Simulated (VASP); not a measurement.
Runs of VASP 6.6.1 on CmAs. The structure is that of space group Fm-3m (No. 225), or close to it. The cells are those of the table. 

```tsv
task	level	potentials or basis	cell	gap on the mesh (eV)	pressure (GPa)	moment (μB)
electric field gradients	PBE	VASP PAW PBE potentials, release 64 (Cm, As)	a = 4.173 Å, angles 60.0°, 2 atoms	none	(a)	6.97
single point	LDA	VASP PAW LDA potentials, release 64 (Cm, As)	a = 4.173 Å, angles 60.0°, 2 atoms	none	-5.6	(b)
electric field gradients	LDA	VASP PAW LDA potentials, release 64 (Cm, As)	a = 4.228 Å, angles 60.0°, 2 atoms	none	-7.5	6.96
single point	PBEsol	VASP PAW PBE potentials, release 64 (Cm, As)	a = 4.173 Å, angles 60.0°, 2 atoms	none	-3.3	6.96
```

Alike in all rows: spin collinear; k mesh 11 × 11 × 11; cutoff (eV) 520; smearing fermi-dirac 0.05 eV.

Fill in the values left out.

(a) 0.6; (b) 6.94.

Caveats: the magnetic or orbital state may not be the lowest; spin-orbit coupling is left out, which moves the levels of the heavy elements; the cell stands under tension (at least some runs); the PAW data sets were made with another functional, which shifts forces and pressure a little (at least some runs).

A k mesh can miss the band edges, and the runs leave out spin-orbit coupling on As, Cm.

A gap of «none» marks levels without a gap at the run's occupations.

Run times: 4 timed runs behind this (inputs of 2 atoms) took 85 s to 2.2 min of wall time each, on one MPI rank of Intel Xeon 6975P-C (Granite Rapids). Of these: PBEsol single point, 85 s; LDA single point, 90 s. Launch command: `mpirun -np 1 vasp_std > vasp.out`. This isn't a like-for-like benchmark. The hosts were shared with other jobs, which can slow a run.
